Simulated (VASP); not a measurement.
# InAs (InAs (110), 3 layers) in VASP: single point with r2SCAN

Aim: the single point of InAs (InAs (110), 3 layers) with r2SCAN.

All numbers are computed with VASP 6.6.1; they aren't measurements. Logs are shortened: lines on timing, memory, paths and dates and some standing lists are left out, and cuts for length are marked.

## (1) The cell of the first run

The cell holds a slab with vacuum, 6 atoms: a = 4.320 Å, b = 6.109 Å, c = 20.320 Å, α = 90.00°, β = 90.00°, γ = 90.00°.

## (2) Single point, r2SCAN

POSCAR reads:

```
InAs
1.0
    4.3199525910      0.0000000000      0.0000000000
    0.0000000000      6.1093355429      0.0000000000
    0.0000000000      0.0000000000     20.3200000000
In As
3 3
Direct
    0.2500000000      0.0894771157      0.4124124867
    0.7500000000      0.6700474207      0.4999960319
    0.2500000000      0.0894707717      0.5875922388
    0.7500000000      0.8701209999      0.3816746609
    0.2500000000      0.4107716035      0.5000025470
    0.7500000000      0.8701120885      0.6183220347
```

INCAR.step1 reads:

```
ALGO = Normal
DIPOL = 0.5 0.5 0.500
EDIFF = 1E-4
ENCUT = 520
GGA = PE
IDIPOL = 3
ISMEAR = -1
LASPH = T
LCHARG = F
LDIPOL = T
LREAL = F
LWAVE = T
NBANDS = 36
NELM = 100
PREC = Accurate
SIGMA = 0.02
```

INCAR.step2 reads:

```
ALGO = Normal
DIPOL = 0.5 0.5 0.500
EDIFF = 1E-7
ENCUT = 520
IDIPOL = 3
ISIF = 2
ISMEAR = -1
ISTART = 1
LASPH = T
LCHARG = F
LDIPOL = T
LMIXTAU = T
LREAL = F
LWAVE = F
METAGGA = R2SCAN
NBANDS = 36
NELM = 100
PREC = Accurate
SIGMA = 0.02
```

KPOINTS reads:

```
k-points
0
Gamma
  6 4 1
```

Potentials or basis: VASP PAW PBE potentials, release 64 (In_d, As).

Command:

```bash
> cat potpaw_PBE.64/In_d/POTCAR potpaw_PBE.64/As/POTCAR > POTCAR
> cp INCAR.step1 INCAR
> mpirun -np 1 vasp_std > vasp.out
> cp INCAR.step2 INCAR
> mpirun -np 1 vasp_std > vasp.out
```

OUTCAR:

```text
EDIFF = 1E-7
   ENCUT = 520
   ISIF = 2
   ISMEAR = -1
   ISTART = 1
   LASPH = T
   LREAL = F
   METAGGA = R2SCAN
   NELM = 100
   PREC = Accurate

 ion  position               nearest neighbor table
   1  0.250  0.089  0.412-   4 2.62   4 2.62   5 2.65   3 3.56   2 3.79   2 3.79
   2  0.750  0.670  0.500-   5 2.68   5 2.68   4 2.70   6 2.70   1 3.79   1 3.79   3 3.79   3 3.79

   3  0.250  0.089  0.588-   6 2.62   6 2.62   5 2.65   1 3.56   2 3.79   2 3.79
   4  0.750  0.870  0.382-   1 2.62   1 2.62   2 2.70
   5  0.250  0.411  0.500-   1 2.65   3 2.65   2 2.68   2 2.68
   6  0.750  0.870  0.618-   3 2.62   3 2.62   2 2.70

  LATTYP: Found a simple orthorhombic cell.
 ALAT       =     4.3199525910
 B/A-ratio  =     1.4142135623
 C/A-ratio  =     4.7037553242

  Lattice vectors:

 A1 = (   4.3199525910,   0.0000000000,   0.0000000000)
 A2 = (   0.0000000000,   6.1093355429,   0.0000000000)
 A3 = (   0.0000000000,   0.0000000000,  20.3200000000)

Analysis of symmetry for initial positions (statically):
=====================================================================
 Subroutine PRICEL returns:
 Original cell was already a primitive cell.

 Routine SETGRP: Setting up the symmetry group for a
 simple orthorhombic supercell.

 Subroutine GETGRP returns: Found  2 space group operations
 (whereof  1 operations were pure point group operations)
 out of a pool of  8 trial point group operations.

The static configuration has the point symmetry C_1 .
 The point group associated with its full space group is C_1h.

Analysis of symmetry for dynamics (positions and initial velocities):
=====================================================================
 Subroutine PRICEL returns:
 Original cell was already a primitive cell.

 Routine SETGRP: Setting up the symmetry group for a
 simple orthorhombic supercell.

 Subroutine GETGRP returns: Found  2 space group operations
 (whereof  1 operations were pure point group operations)
 out of a pool of  8 trial point group operations.

The dynamic configuration has the point symmetry C_1 .
 The point group associated with its full space group is C_1h.

 Subroutine INISYM returns: Found  2 space group operations
 (whereof  1 operations are pure point group operations),
 and found     1 'primitive' translations

----------------------------------------------------------------------------------------

                                     Primitive cell

  volume of cell :     536.2863

  direct lattice vectors                    reciprocal lattice vectors
     4.319952591  0.000000000  0.000000000     0.231484022  0.000000000  0.000000000
     0.000000000  6.109335543  0.000000000     0.000000000  0.163683922  0.000000000
     0.000000000  0.000000000 20.320000000     0.000000000  0.000000000  0.049212598

  length of vectors
     4.319952591  6.109335543 20.320000000     0.231484022  0.163683922  0.049212598

  position of ions in fractional coordinates (direct lattice)
     0.250000000  0.089477116  0.412412487
     0.750000000  0.670047421  0.499996032
     0.250000000  0.089470772  0.587592239
     0.750000000  0.870121000  0.381674661
     0.250000000  0.410771604  0.500002547
     0.750000000  0.870112089  0.618322035

  ion indices of the primitive-cell ions
   primitive index   ion index
                 1           1
                 2           2
                 3           3
                 4           4
                 5           5
                 6           6

----------------------------------------------------------------------------------------

 KPOINTS: k-points

Automatic generation of k-mesh.
 Grid dimensions read from file:
 generate k-points for:    6    4    1

 Generating k-lattice:

  Cartesian coordinates                     Fractional coordinates (reciprocal lattice)
     0.038580670  0.000000000  0.000000000     0.166666667  0.000000000  0.000000000
     0.000000000  0.040920980  0.000000000     0.000000000  0.250000000  0.000000000
     0.000000000  0.000000000  0.049212598     0.000000000  0.000000000  1.000000000

  Length of vectors
     0.038580670  0.040920980  0.049212598

  Shift w.r.t. Gamma in fractional coordinates (k-lattice)
     0.000000000  0.000000000  0.000000000

 Subroutine IBZKPT returns following result:
 ===========================================

 Found     12 irreducible k-points:

 Following reciprocal coordinates:
            Coordinates               Weight
  0.000000  0.000000  0.000000      1.000000
  0.166667  0.000000  0.000000      2.000000
  0.333333  0.000000  0.000000      2.000000
  0.500000  0.000000  0.000000      1.000000
  0.000000  0.250000  0.000000      2.000000
  0.166667  0.250000  0.000000      4.000000
  0.333333  0.250000  0.000000      4.000000
  0.500000  0.250000  0.000000      2.000000
  0.000000  0.500000  0.000000      1.000000
  0.166667  0.500000  0.000000      2.000000
  0.333333  0.500000  0.000000      2.000000
  0.500000  0.500000  0.000000      1.000000
   k-points           NKPTS =     12   k-points in BZ     NKDIM =     12   number of bands    NBANDS=     36
   number of dos      NEDOS =    301   number of ions     NIONS =      6
   total plane-waves  NPLWV = 245760
   dimension x,y,z NGX =    32 NGY =   48 NGZ =  160
   dimension x,y,z NGXF=    64 NGYF=   96 NGZF=  320
   ions per type =               3   3
   NGX,Y,Z   is equivalent  to a cutoff of  12.31, 13.06, 13.09 a.u.
   NGXF,Y,Z  is equivalent  to a cutoff of  24.63, 26.12, 26.18 a.u.
 SYSTEM =  unknown system
   PREC   = accura    normal or accurate (medium, high low for compatibility)
   ISTART =      1    job   : 0-new  1-cont  2-samecut
   ICHARG =      0    charge: 1-file 2-atom 10-const
   ISPIN  =      1    spin polarized calculation?
   LNONCOLLINEAR =      F non collinear calculations
   LSORBIT =      F    spin-orbit coupling
   LASPH  =      T    aspherical Exc in radial PAW
   ENCUT  =  520.0 eV  38.22 Ry    6.18 a.u.   8.03 11.36 37.78*2*pi/ulx,y,z
   NELM   =    100;   NELMIN=  2; NELMDL=  0     # of ELM steps
   EDIFF  = 0.1E-06   stopping-criterion for ELM
   LREAL  =      F    real-space projection
   EDIFFG = 0.1E-05   stopping-criterion for IOM
   NSW    =      0    number of steps for IOM
   IBRION =     -1    ionic relax: 0-MD 1-quasi-New 2-CG
   NFREE  =      0    steps in history (QN), initial steepest desc. (CG)
   ISIF   =      2    stress and relaxation
   ISYM   =      2    0-nonsym 1-usesym 2-fastsym
   POTIM  = 0.5000    time-step for ionic-motion
   TEBEG  =    0.0;   TEEND  =   0.0 temperature during run
   PSTRESS=    0.0 pullay stress
   NELECT =      54.0000    total number of electrons
   NUPDOWN=      -1.0000    fix difference up-down
   EMIN   =  10.00;   EMAX   =-10.00  energy-range for DOS
   EFERMI =   0.00;   METHOD = LEGACY
   ISMEAR =    -1;   SIGMA  =   0.02  broadening in eV -4-tet -1-fermi 0-gaus
   EFERMI_NEDOS =   21; number of points for ismear=-14 and -15
   IALGO  =     38    algorithm
   IMIX   =      4    mixing-type and parameters
     AMIX     =   0.40;   BMIX     =  1.00
     AMIX_MAG =   1.60;   BMIX_MAG =  1.00
  volume/ion in A,a.u.               =      89.38       603.17
  Fermi-wavevector in a.u.,A,eV,Ry     =   0.761624  1.439260  7.892343  0.580071
  Thomas-Fermi vector in A             =   1.860905
   LORBIT       =      0    0 simple, 1 ext, 2 COOP (PROOUT), +10 PAW based schemes
   METAGGA = R2SCAN    functional components
   LHFCALC =     F    Hartree Fock is set to
   AEXX    =    0.0000 exact exchange contribution
   IVDW    =     0    specifies the selected vdW correction
   LEPSILON=     F    determine dielectric tensor
   LRPA    =     F    only Hartree local field effects (RPA)
 non-spin polarized calculation
  energy-cutoff  :      520.00
  volume of cell :      536.29
 maximum number of plane-waves:     14492
   NGX = 17   NGY = 23   NGZ = 75

 dipolmoment           0.000000      0.000000      0.000005 electrons x Angstroem

 number of electron      54.0000004 magnetization

 dipolmoment           0.000000      0.000000     -0.000005 electrons x Angstroem

 Free energy of the ion-electron system (eV)
  ---------------------------------------------------
  ext. energy  EPLUGINS =         0.00000000
  ---------------------------------------------------
  free energy    TOTEN  =      -112.16287151 eV

  energy without entropy =     -112.16287151  energy(sigma->0) =     -112.16287151

 E-fermi :  -1.8857     XC(G=0):  -3.5478

 val. band max:       -2.2534274902   @ k =   0.0000   0.0000   0.0000
 cond. band min:      -1.5192403434   @ k =   0.5000   0.0000   0.0000
 fundamental gap:      0.7341871468
 Fermi energy:        -1.8856536214

 k-point     1 :       0.0000    0.0000    0.0000
  band No.  band energies     occupation
      1     -17.2325      2.00000
      2     -17.1745      2.00000
      3     -17.1668      2.00000
      4     -17.0407      2.00000
      5     -17.0384      2.00000
      6     -17.0334      2.00000
[... 28 lines left out ...]
     35       2.7524      0.00000
     36       2.9847      0.00000

 k-point     2 :       0.1667    0.0000    0.0000
  band No.  band energies     occupation
      1     -17.2297      2.00000
      2     -17.1659      2.00000
      3     -17.1641      2.00000
      4     -17.0522      2.00000
      5     -17.0519      2.00000
      6     -17.0301      2.00000
[... 28 lines left out ...]
     35       2.6520      0.00000
     36       3.2902      0.00000
[... 349 lines left out ...]
     35       3.6443      0.00000
     36       3.8170      0.00000

 k-point    12 :       0.5000    0.5000    0.0000
  band No.  band energies     occupation
      1     -17.2120      2.00000
      2     -17.1345      2.00000
      3     -17.1294      2.00000
      4     -17.1110      2.00000
      5     -17.1070      2.00000
      6     -17.0326      2.00000
[... 28 lines left out ...]
     35       3.3550      0.00000
     36       4.1680      0.00000

------------------------ aborting loop because EDIFF is reached ----------------------------------------

 vacuum level on the upper side and lower side of the slab       (xc-potential included)        -0.018        -0.018

  FORCE on cell =-STRESS in cart. coord.  units (eV):
  Direction    XX          YY          ZZ          XY          YZ          ZX
  --------------------------------------------------------------------------------------
  -------------------------------------------------------------------------------------
  Total       -2.2474806     -1.8215923     -0.0056270      0.0000000     -0.0001547      0.0000000
  in kB       -6.7144412     -5.4420822     -0.0168110      0.0000000     -0.0004621      0.0000000
  external PRESSURE =      -4.0577781 kB  Pullay stress =       0.0000000 kB

 VOLUME and BASIS-vectors are now :
 -----------------------------------------------------------------------------
  energy-cutoff  :      520.00
  volume of cell :      536.29
      direct lattice vectors                 reciprocal lattice vectors
     4.319952591  0.000000000  0.000000000     0.231484022  0.000000000  0.000000000
     0.000000000  6.109335543  0.000000000     0.000000000  0.163683922  0.000000000
     0.000000000  0.000000000 20.320000000     0.000000000  0.000000000  0.049212598

 POSITION                                       TOTAL-FORCE (eV/Angst)
 -----------------------------------------------------------------------------------
      1.07999      0.54665      8.38022         0.000000     -0.000171     -0.000501
      3.23996      4.09354     10.15992         0.000000      0.001233      0.000249
      1.07999      0.54661     11.93987         0.000000     -0.000020      0.000254
      3.23996      5.31586      7.75563         0.000000     -0.002377     -0.009784
      1.07999      2.50954     10.16005         0.000000      0.003896     -0.000012
      3.23996      5.31581     12.56430         0.000000     -0.002560      0.009794
 -----------------------------------------------------------------------------------
    total drift:                                0.000000      0.000981      0.000011

  FREE ENERGIE OF THE ION-ELECTRON SYSTEM (eV)
  ---------------------------------------------------
  free  energy   TOTEN  =      -112.1628715126 eV

  energy  without entropy=     -112.1628715119  energy(sigma->0) =     -112.16287151

 vacuum level on the upper side and lower side of the slab         2.862         2.862
```

It took 30 min on 1 thread of Intel Xeon 6975P-C (Granite Rapids), shared host; peak memory 0.69 GiB.

Results:

| Item | Value |
| --- | --- |
| Free energy | -112.1629 eV |
| Largest force | 0.010 eV/Å |
| Band gap on the k mesh | 0.73 eV, indirect (least direct gap 1.15 eV) |

Forces on the atoms (eV/Å):
```
In   0.000  0.000 -0.001
In   0.000  0.001  0.000
In   0.000  0.000  0.000
As   0.000 -0.002 -0.010
As   0.000  0.004  0.000
As   0.000 -0.003  0.010
```

Levels at points of the mesh, in eV from the valence-band top:
| k point | band 25 | band 26 | band 27 | band 28 | band 29 | band 30 |
| --- | --- | --- | --- | --- | --- | --- |
| (0.00, 0.00, 0.00) | -0.76 | -0.65 | 0.00 | 1.15 | 2.06 | 2.52 |
| (0.50, 0.00, 0.00) | -1.32 | -1.30 | -0.60 | 0.73 | 2.23 | 2.67 |
| (0.00, 0.50, 0.00) | -0.83 | -0.73 | -0.39 | 1.29 | 1.84 | 2.41 |
| (0.50, 0.50, 0.00) | -1.63 | -0.56 | -0.54 | 1.04 | 2.83 | 3.12 |

Caveat: the PAW data sets were made with another functional, which shifts forces and pressure a little; spin-orbit coupling is left out, which moves the levels of the heavy elements.
